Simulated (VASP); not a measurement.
Here is a VASP 6.6.1 calculation.

The input INCAR:

```
  PREC = Accurate
  ENCUT = 400
  EDIFF = 1E-6
  ISMEAR = 0
  SIGMA = 0.04
  LREAL = F
  LASPH = T
  NELM = 120
  ALGO = Normal
  ISIF = 2
  LWAVE = F
  LCHARG = F
  LDIPOL = T
  IDIPOL = 3
  DIPOL = 0.5 0.5 0.421
  GGA = PS
  IVDW = 13
  NBANDS = 20
  GGA_COMPAT = F
  NELMDL = -8
```

KPOINTS

```
Automatic mesh
0
Gamma
  12 12 1
```

The input POSCAR:

```
MoS2
1.0
    3.1513997413      0.0000000000      0.0000000000
   -1.5756998707      2.7291922334      0.0000000000
    0.0000000000      0.0000000000     21.3200000000
S Mo
2 1
Direct
    0.6666666667      0.3333333333      0.3484606499
    0.6666666667      0.3333333333      0.4940517006
    0.3333333333      0.6666666667      0.4212474165
```

Potentials or basis: VASP PAW PBE potentials, release 64 (S, Mo_sv).

Command:

```bash
$ cat potpaw_PBE.64/S/POTCAR potpaw_PBE.64/Mo_sv/POTCAR > POTCAR
$ mpirun -np 1 vasp_std > vasp.out
```

(1) Predict the dispersion energy per atom.

(2) What does it give for the band gap on the k mesh?

Answers

(1) -0.169 eV.

(2) 1.77 eV.

Time and hardware: the PBEsol+D4 single point behind this (3 atoms in its input) needed 2.3 min on one MPI rank of Intel Xeon (Emerald Rapids). The host was shared, so the time is rough.
